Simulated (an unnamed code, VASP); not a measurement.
**WSe2: VASP beside the unnamed code**

Contents of INCAR:

```
SYSTEM = WSe2
PREC = Accurate
ENCUT = 520
EDIFF = 1E-8
ISMEAR = 0
SIGMA = 0.01
LREAL = .FALSE.
LASPH = .TRUE.
NELM = 100
ALGO = Normal
ISIF = 2
LWAVE = .FALSE.
LCHARG = .FALSE.
GGA = CA
LEFG = .TRUE.
NBANDS = 35
```

The input KPOINTS:

```
regular mesh
0
G
  12 12 2
  0 0 0
```

POSCAR

```
WSe2
1.0
    3.2486351983      0.0000000000      0.0000000000
   -1.6243175992      2.8134006094      0.0000000000
    0.0000000000      0.0000000000     23.6270322333
W Se
2 4
Direct
    0.6666666667      0.3333333333      0.1354757007
    0.3333333333      0.6666666667      0.8645242993
    0.3333333333      0.6666666667      0.2059024886
    0.6666666667      0.3333333333      0.9351060009
    0.3333333333      0.6666666667      0.0648939991
    0.6666666667      0.3333333333      0.7940975114
```

Input for the unnamed code:

```yaml
crystal:
  lattice:
    - [3.2486351983, 0.0, 0.0]
    - [-1.6243175992, 2.8134006094, 0.0]
    - [0.0, 0.0, 23.6270322333]
  atoms:
    - { symbol: W, position: [0.6666666667, 0.3333333333, 0.1354757007] }
    - { symbol: W, position: [0.3333333333, 0.6666666667, 0.8645242993] }
    - { symbol: Se, position: [0.3333333333, 0.6666666667, 0.2059024886] }
    - { symbol: Se, position: [0.6666666667, 0.3333333333, 0.9351060009] }
    - { symbol: Se, position: [0.3333333333, 0.6666666667, 0.0648939991] }
    - { symbol: Se, position: [0.6666666667, 0.3333333333, 0.7940975114] }
basis:
  ecutwfc: 420
kpoints:
  mp_grid: { grid: [12, 12, 2] }
hamiltonian:
  xc: lda
scf:
  occupations: { method: fixed }
output:
  forces: true
  stress: true
  eigenvalues: true
  efg: {}
checkpoint:
  read: start.run
  write: ck
  compress: false
  write_wavefunctions: false
  write_every: 100000
```

Alike in both runs: task electric field gradients; functional LDA; k mesh 12 × 12 × 2; no spin polarisation.

|  | VASP | unnamed code |
| --- | --- | --- |
| version | VASP 6.6.1 | unnamed code |
| potentials or method | VASP PAW LDA potentials, release 64 (W_sv, Se) | scalar-relativistic, plane waves, PAW |
| plane-wave cutoff (eV) | 520 | 420 |
| occupations | gaussian, width 0.01 eV | fixed |
| valence electrons in the cell | 52 | 92 |

|  | VASP | unnamed code | unnamed code less VASP |
| --- | --- | --- | --- |
| gap on the k mesh at the Fermi level (eV) | 1.28 | 1.29 | +0.008 |
| least direct gap on the mesh (eV) | 1.69 | 1.68 | -0.004 |
| rms of the force components (eV/Å) | 0.049 | 0.000 | -0.0486 |
| size of Vzz on the site where it differs most (V/Å²) | 156.2 | 168.1 | +11.99 |

LDA's correlation is that of Perdew and Zunger in VASP and of Perdew and Wang (1992) in the unnamed code. Atom by atom the forces differ by 0.049 eV/Å (rms over components). VASP's potentials hold 52 valence electrons a cell and the unnamed code's 92, so a difference there can come from the potentials and not from the codes.

Neither program's run includes spin-orbit coupling.

How long it took:

- unnamed code: 4.5 s of wall time on 2 threads of an Intel Xeon 6975P-C (Granite Rapids), started by `dft run input.yaml --threads 2 --pin off --max-ram 6144MiB --backend cpu --events-out ev --progress --plain --runs-dir out`.

Each time is that of a single run on a shared host, so it is rough. A time includes anything else that the run computed. The unnamed code was a development build. These times show the scale of the cost.
